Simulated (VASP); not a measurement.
# CoSn (P6/mmm) in VASP: further runs

The runs below take CoSn through single point, with r2SCAN.

All numbers are computed with VASP 6.6.1; they aren't measurements. Logs are shortened: lines on timing, memory, paths and dates and some standing lists are left out, and cuts for length are marked.

## Step 1: The cell of the first run

The structure is hexagonal, space group P6/mmm (No. 191). The conventional cell has a = 5.246 Å, b = 5.246 Å, c = 4.188 Å, α = 90.00°, β = 90.00°, γ = 120.00°. Co (site symmetry mmm) has 6 Sn at 2.58 to 2.62 Å and 4 Co at 2.62 Å within 3.4 Å. Within 3.4 Å of Sn (site symmetry -6m2) lie 6 Co at 2.58 Å and 3 Sn at 3.03 Å. Sn (site symmetry 6/mmm) has 6 Co at 2.62 Å within 3.5 Å.

## Step 2: Single point, r2SCAN

Contents of POSCAR:

```
CoSn
1.0
    5.2460399276      0.0000000000      0.0000000000
   -2.6230199638      4.5432038466      0.0000000000
    0.0000000000      0.0000000000      4.1875903000
Co Sn
3 3
Direct
    0.0000000000      0.5000000000      0.0000000000
    0.5000000000      0.5000000000      0.0000000000
    0.5000000000      0.0000000000      0.0000000000
    0.6666666700      0.3333333300      0.5000000000
    0.3333333300      0.6666666700      0.5000000000
    0.0000000000      0.0000000000      0.0000000000
```

Contents of INCAR.step1:

```
ALGO = Normal
EDIFF = 1E-4
ENCUT = 520
GGA = PE
ISMEAR = 0
LASPH = T
LCHARG = F
LREAL = F
LWAVE = T
NBANDS = 44
NELM = 80
PREC = Accurate
SIGMA = 0.1
```

Contents of INCAR.step2:

```
ALGO = Normal
EDIFF = 1E-6
ENCUT = 520
ISIF = 2
ISMEAR = 0
ISTART = 1
LASPH = T
LCHARG = F
LMIXTAU = T
LREAL = F
LWAVE = F
METAGGA = R2SCAN
NBANDS = 44
NELM = 80
PREC = Accurate
SIGMA = 0.1
```

Contents of KPOINTS:

```
k-points
0
Gamma
  6 6 4
```

Potentials or basis: VASP PAW PBE potentials, release 64 (Co, Sn_d).

The run is started by

```
> cat potpaw_PBE.64/Co/POTCAR potpaw_PBE.64/Sn_d/POTCAR > POTCAR
> cp INCAR.step1 INCAR
> mpirun -np 1 vasp_std > vasp.out
> cp INCAR.step2 INCAR
> mpirun -np 1 vasp_std > vasp.out
```

OUTCAR:

```text
EDIFF = 1E-6
   ENCUT = 520
   ISIF = 2
   ISMEAR = 0
   ISTART = 1
   LASPH = T
   LREAL = F
   METAGGA = R2SCAN
   NELM = 80
   PREC = Accurate

 ion  position               nearest neighbor table
   1  0.000  0.500  0.000-   4 2.58   5 2.58   4 2.58   5 2.58   2 2.62   2 2.62   6 2.62   6 2.62
                             3 2.62   3 2.62
   2  0.500  0.500  0.000-   4 2.58   5 2.58   4 2.58   5 2.58   1 2.62   1 2.62   6 2.62   3 2.62
                             3 2.62   6 2.62
   3  0.500  0.000  0.000-   4 2.58   5 2.58   4 2.58   5 2.58   6 2.62   6 2.62   1 2.62   2 2.62
                             2 2.62   1 2.62
   4  0.667  0.333  0.500-   1 2.58   1 2.58   3 2.58   3 2.58   2 2.58   2 2.58   5 3.03   5 3.03
                             5 3.03   6 3.68   6 3.68   6 3.68   6 3.68   6 3.68   6 3.68
   5  0.333  0.667  0.500-   1 2.58   1 2.58   3 2.58   3 2.58   2 2.58   2 2.58   4 3.03   4 3.03
                             4 3.03   6 3.68   6 3.68   6 3.68   6 3.68   6 3.68   6 3.68
   6  0.000  0.000  0.000-   3 2.62   3 2.62   1 2.62   1 2.62   2 2.62   2 2.62   5 3.68   4 3.68
                             5 3.68   4 3.68   4 3.68   5 3.68   5 3.68   4 3.68   5 3.68   5 3.68

  LATTYP: Found a hexagonal cell.
 ALAT       =     5.2460399276
 C/A-ratio  =     0.7982383584

  Lattice vectors:

 A1 = (   5.2460399276,   0.0000000000,   0.0000000000)
 A2 = (  -2.6230199638,   4.5432038466,   0.0000000000)
 A3 = (   0.0000000000,   0.0000000000,   4.1875903000)

Analysis of symmetry for initial positions (statically):
=====================================================================
 Subroutine PRICEL returns:
 Original cell was already a primitive cell.

 Routine SETGRP: Setting up the symmetry group for a
 hexagonal supercell.

 Subroutine GETGRP returns: Found 24 space group operations
 (whereof 24 operations were pure point group operations)
 out of a pool of 24 trial point group operations.

The static configuration has the point symmetry D_6h.

Analysis of symmetry for dynamics (positions and initial velocities):
=====================================================================
 Subroutine PRICEL returns:
 Original cell was already a primitive cell.

 Routine SETGRP: Setting up the symmetry group for a
 hexagonal supercell.

 Subroutine GETGRP returns: Found 24 space group operations
 (whereof 24 operations were pure point group operations)
 out of a pool of 24 trial point group operations.

The dynamic configuration has the point symmetry D_6h.

 Subroutine INISYM returns: Found 24 space group operations
 (whereof 24 operations are pure point group operations),
 and found     1 'primitive' translations

----------------------------------------------------------------------------------------

                                     Primitive cell

  volume of cell :      99.8063

  direct lattice vectors                    reciprocal lattice vectors
     5.246039928  0.000000000  0.000000000     0.190619975  0.110054494  0.000000000
    -2.623019964  4.543203847  0.000000000     0.000000000  0.220108988  0.000000000
     0.000000000  0.000000000  4.187590300     0.000000000  0.000000000  0.238800821

  length of vectors
     5.246039928  5.246039928  4.187590300     0.220108988  0.220108988  0.238800821

  position of ions in fractional coordinates (direct lattice)
     0.000000000  0.500000000  0.000000000
     0.500000000  0.500000000  0.000000000
     0.500000000  0.000000000  0.000000000
     0.666666670  0.333333330  0.500000000
     0.333333330  0.666666670  0.500000000
     0.000000000  0.000000000  0.000000000

  ion indices of the primitive-cell ions
   primitive index   ion index
                 1           1
                 2           2
                 3           3
                 4           4
                 5           5
                 6           6

----------------------------------------------------------------------------------------

 KPOINTS: k-points

Automatic generation of k-mesh.
 Grid dimensions read from file:
 generate k-points for:    6    6    4

 Generating k-lattice:

  Cartesian coordinates                     Fractional coordinates (reciprocal lattice)
     0.031769996  0.018342416  0.000000000     0.166666667  0.000000000  0.000000000
     0.000000000  0.036684831  0.000000000     0.000000000  0.166666667  0.000000000
     0.000000000  0.000000000  0.059700205     0.000000000  0.000000000  0.250000000

  Length of vectors
     0.036684831  0.036684831  0.059700205

  Shift w.r.t. Gamma in fractional coordinates (k-lattice)
     0.000000000  0.000000000  0.000000000

 Subroutine IBZKPT returns following result:
 ===========================================

 Found     21 irreducible k-points:

 Following reciprocal coordinates:
            Coordinates               Weight
  0.000000  0.000000  0.000000      1.000000
  0.166667  0.000000  0.000000      6.000000
  0.333333  0.000000  0.000000      6.000000
  0.500000  0.000000  0.000000      3.000000
  0.166667  0.166667  0.000000      6.000000
  0.333333  0.166667  0.000000     12.000000
[... 13 lines left out ...]
  0.333333  0.166667  0.500000     12.000000
  0.333333  0.333333  0.500000      2.000000
   k-points           NKPTS =     21   k-points in BZ     NKDIM =     21   number of bands    NBANDS=     44
   number of dos      NEDOS =    301   number of ions     NIONS =      6
   total plane-waves  NPLWV =  51200
   dimension x,y,z NGX =    40 NGY =   40 NGZ =   32
   dimension x,y,z NGXF=    80 NGYF=   80 NGZF=   64
   ions per type =               3   3
   NGX,Y,Z   is equivalent  to a cutoff of  12.68, 12.68, 12.70 a.u.
   NGXF,Y,Z  is equivalent  to a cutoff of  25.35, 25.35, 25.41 a.u.
 SYSTEM =  unknown system
   PREC   = accura    normal or accurate (medium, high low for compatibility)
   ISTART =      1    job   : 0-new  1-cont  2-samecut
   ICHARG =      0    charge: 1-file 2-atom 10-const
   ISPIN  =      1    spin polarized calculation?
   LNONCOLLINEAR =      F non collinear calculations
   LSORBIT =      F    spin-orbit coupling
   LASPH  =      T    aspherical Exc in radial PAW
   ENCUT  =  520.0 eV  38.22 Ry    6.18 a.u.   9.75  9.75  7.79*2*pi/ulx,y,z
   NELM   =     80;   NELMIN=  2; NELMDL=  0     # of ELM steps
   EDIFF  = 0.1E-05   stopping-criterion for ELM
   LREAL  =      F    real-space projection
   EDIFFG = 0.1E-04   stopping-criterion for IOM
   NSW    =      0    number of steps for IOM
   IBRION =     -1    ionic relax: 0-MD 1-quasi-New 2-CG
   NFREE  =      0    steps in history (QN), initial steepest desc. (CG)
   ISIF   =      2    stress and relaxation
   ISYM   =      2    0-nonsym 1-usesym 2-fastsym
   POTIM  = 0.5000    time-step for ionic-motion
   TEBEG  =    0.0;   TEEND  =   0.0 temperature during run
   PSTRESS=    0.0 pullay stress
   NELECT =      69.0000    total number of electrons
   NUPDOWN=      -1.0000    fix difference up-down
   EMIN   =  10.00;   EMAX   =-10.00  energy-range for DOS
   EFERMI =   0.00;   METHOD = LEGACY
   ISMEAR =     0;   SIGMA  =   0.10  broadening in eV -4-tet -1-fermi 0-gaus
   EFERMI_NEDOS =   21; number of points for ismear=-14 and -15
   IALGO  =     38    algorithm
   IMIX   =      4    mixing-type and parameters
     AMIX     =   0.40;   BMIX     =  1.00
     AMIX_MAG =   1.60;   BMIX_MAG =  1.00
  volume/ion in A,a.u.               =      16.63       112.25
  Fermi-wavevector in a.u.,A,eV,Ry     =   1.447567  2.735504 28.510312  2.095449
  Thomas-Fermi vector in A             =   2.565507
   LORBIT       =      0    0 simple, 1 ext, 2 COOP (PROOUT), +10 PAW based schemes
   METAGGA = R2SCAN    functional components
   LHFCALC =     F    Hartree Fock is set to
   AEXX    =    0.0000 exact exchange contribution
   IVDW    =     0    specifies the selected vdW correction
   LEPSILON=     F    determine dielectric tensor
   LRPA    =     F    only Hartree local field effects (RPA)
 non-spin polarized calculation
 Gauss-broadening in eV      SIGMA  =   0.10
  energy-cutoff  :      520.00
  volume of cell :       99.81
 maximum number of plane-waves:      2709
 NGX is ok and might be reduce to    40
   NGX = 19   NGY = 19   NGZ = 15

 number of electron      69.0000006 magnetization

 Free energy of the ion-electron system (eV)
  ---------------------------------------------------
  ext. energy  EPLUGINS =         0.00000000
  ---------------------------------------------------
  free energy    TOTEN  =      -113.65773747 eV

  energy without entropy =     -113.64221005  energy(sigma->0) =     -113.64997376

 E-fermi :  10.2013     XC(G=0): -12.8949

 val. band max:       10.1894174820   @ k =   0.3333   0.1667   0.2500
 cond. band min:      10.2020226397   @ k =   0.1667   0.1667   0.0000
 fundamental gap:      0.0126051577
 Fermi energy:        10.2012785290

 k-point     1 :       0.0000    0.0000    0.0000
  band No.  band energies     occupation
      1     -12.1392      2.00000
      2     -12.0212      2.00000
      3     -12.0211      2.00000
      4     -12.0164      2.00000
      5     -12.0164      2.00000
      6     -11.9217      2.00000
[... 36 lines left out ...]
     43      16.5624      0.00000
     44      16.9737      0.00000

 k-point     2 :       0.1667    0.0000    0.0000
  band No.  band energies     occupation
      1     -12.1366      2.00000
      2     -12.0439      2.00000
      3     -12.0354      2.00000
      4     -12.0206      2.00000
      5     -12.0171      2.00000
      6     -11.9393      2.00000
[... 36 lines left out ...]
     43      15.5683      0.00000
     44      16.2048      0.00000

 k-point     3 :       0.3333    0.0000    0.0000
  band No.  band energies     occupation
      1     -12.1318      2.00000
      2     -12.0769      2.00000
      3     -12.0628      2.00000
      4     -12.0282      2.00000
      5     -12.0128      2.00000
      6     -11.9458      2.00000
[... 835 lines left out ...]
     43      16.6945      0.00000
     44      18.0270      0.00000

 k-point    21 :       0.3333    0.3333    0.5000
  band No.  band energies     occupation
      1     -12.1223      2.00000
      2     -12.1136      2.00000
      3     -12.0179      2.00000
      4     -12.0179      2.00000
      5     -11.9906      2.00000
      6     -11.9906      2.00000
[... 36 lines left out ...]
     43      18.0495      0.00000
     44      20.2681      0.00000

------------------------ aborting loop because EDIFF is reached ----------------------------------------

  FORCE on cell =-STRESS in cart. coord.  units (eV):
  Direction    XX          YY          ZZ          XY          YZ          ZX
  --------------------------------------------------------------------------------------
  -------------------------------------------------------------------------------------
  Total        0.1044302      0.1044302     -0.0775848      0.0000000      0.0000000      0.0000000
  in kB        1.6764033      1.6764033     -1.2454580      0.0000000      0.0000000      0.0000000
  external PRESSURE =       0.7024495 kB  Pullay stress =       0.0000000 kB

 VOLUME and BASIS-vectors are now :
 -----------------------------------------------------------------------------
  energy-cutoff  :      520.00
  volume of cell :       99.81
      direct lattice vectors                 reciprocal lattice vectors
     5.246039928  0.000000000  0.000000000     0.190619975  0.110054494  0.000000000
    -2.623019964  4.543203847  0.000000000     0.000000000  0.220108988  0.000000000
     0.000000000  0.000000000  4.187590300     0.000000000  0.000000000  0.238800821

 POSITION                                       TOTAL-FORCE (eV/Angst)
 -----------------------------------------------------------------------------------
     -1.31151      2.27160      0.00000        -0.000000      0.000000      0.000000
      1.31151      2.27160      0.00000        -0.000000      0.000000      0.000000
      2.62302      0.00000      0.00000        -0.000000      0.000000      0.000000
      2.62302      1.51440      2.09380        -0.000000      0.000000      0.000000
     -0.00000      3.02880      2.09380         0.000000     -0.000000      0.000000
      0.00000      0.00000      0.00000        -0.000000      0.000000      0.000000
 -----------------------------------------------------------------------------------
    total drift:                                0.000000     -0.000000     -0.000000

  FREE ENERGIE OF THE ION-ELECTRON SYSTEM (eV)
  ---------------------------------------------------
  free  energy   TOTEN  =      -113.6577374742 eV

  energy  without entropy=     -113.6422100477  energy(sigma->0) =     -113.64997376
```

Run time: 5 min. Hardware: 1 thread of Intel Xeon Platinum 8488C (Sapphire Rapids), shared host; peak memory 0.27 GiB.

Results:

```yaml
Free_energy: -113.6577 eV
Pressure: 0.1 GPa
Band_gap_on_the_k_mesh: zero (an odd number of electrons rules out a gap without spin polarisation)
```

Stress tensor (GPa, compression positive):
```
 0.17  0.00  0.00
 0.00  0.17  0.00
 0.00  0.00 -0.12
```

Levels at points of the mesh, in eV from the Fermi level:
```tsv
k point	band 30	band 31	band 32	band 33	band 34	band 35	band 36	band 37	band 38	band 39
(0.00, 0.00, 0.00)	-0.70	-0.66	-0.66	-0.60	-0.60	0.54	0.60	1.38	1.38	3.12
(0.50, 0.00, 0.00)	-1.20	-0.86	-0.63	-0.58	0.71	0.88	1.73	1.78	2.69	3.40
(0.00, 0.00, 0.50)	-1.06	-1.06	-0.75	-0.70	-0.70	-0.62	-0.62	-0.13	0.54	1.34
(0.50, 0.00, 0.50)	-1.34	-1.07	-0.92	-0.71	-0.68	-0.56	-0.32	0.37	1.24	4.17
```

Caveat: the k points lie up to 0.38 Å⁻¹ apart, too coarse for converged energies and pressures of a metal; the PAW data sets were made with another functional, which shifts forces and pressure a little; spin-orbit coupling is left out, which moves the levels of the heavy elements; the run has no spin polarisation. Spin polarisation is off, so any magnetic state and its effect on volume and gap are missing.

(Continued in part 2 of 2.)

The gap in the log of VASP goes by the Fermi energy; the results here count the filled bands.